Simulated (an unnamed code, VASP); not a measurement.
## Li4Nb3FeO12: VASP beside the unnamed code

```
Li Fe Nb O
1.0
     5.15160    2.97428    9.24600
    -2.57580    1.48714    4.62300
     0.00000   -2.97428    4.62300
Li Fe Nb O
4 1 3 12
Direct
  0.13453 0.28874 0.29467
  0.65267 0.26970 0.27536
  0.38544 0.78565 0.78161
  0.89296 0.77814 0.78110
  0.99721 0.99769 0.99619
  0.50083 0.99582 0.99861
  0.24257 0.50370 0.50611
  0.75679 0.49542 0.49315
  0.05397 0.33623 0.73590
  0.56441 0.34716 0.71560
  0.35876 0.12352 0.34874
  0.86890 0.11403 0.33298
  0.16290 0.73752 0.12215
  0.67903 0.71980 0.11354
  0.10718 0.85415 0.63423
  0.61266 0.85033 0.61278
  0.42246 0.61901 0.21935
  0.92823 0.63081 0.22051
  0.30592 0.22528 0.85360
  0.81624 0.21457 0.85110
```

Alike in both runs: task single point; functional PBEsol; k mesh 2 × 4 × 4; occupations gaussian, width 0.05 eV; no spin polarisation; Hubbard terms Fe d U = 4.0 eV.

|  | VASP | unnamed code |
| --- | --- | --- |
| version | VASP 6.6.1 | unnamed code |
| potentials or method | VASP PAW PBE potentials, release 64 (Li_sv, Fe, Nb_sv, O) | scalar-relativistic, plane waves, PAW |
| plane-wave cutoff (eV) | 520 | 420 |
| valence electrons in the cell | 131 | 139 |

VASP gave:

| Item | Value |
| --- | --- |
| gap on the k mesh at the Fermi level (eV) | none |
| rms of the force components (eV/Å) | 0.127 |

Q: Estimate the unnamed code's values.

A: gap on the k mesh at the Fermi level (eV): none; rms of the force components (eV/Å): 0.129.

VASP's potentials were made for PBE, not for PBEsol. The programs project onto different local orbitals, so the same U acts differently, and such runs can settle in different states. Atom by atom the forces differ by 0.023 eV/Å (rms over components). A gap of «none» marks a metal or a gap that the smearing closes. VASP's potentials hold 131 valence electrons a cell and the unnamed code's 139, so a difference there can come from the potentials and not from the codes. The unnamed code's warnings: filled band counts differ across k points.

The k mesh is coarse, so the values compare programs but aren't converged. Noted on VASP's run: the cutoff is under 1.25 times that of the potentials, so the pressure is a little rough.

Cost of the runs:

|  | VASP | unnamed code |
| --- | --- | --- |
| wall time | not given | 13 s |
| run on | 1 core | 8 threads |
| processor | Intel Xeon 8259CL | Intel Xeon at 2.7 GHz |
| launch command | `mpirun -np 1 vasp_std > vasp.out` | `dft run input.yaml --threads 8 --pin off --max-ram 16384MiB --backend cpu --events-out ev --progress --plain --runs-dir out` |

Each time is that of a single run on a host shared with other jobs, which can slow it. A run may also have computed things that aren't shown. The unnamed code was a development build. These times show the scale of the cost.
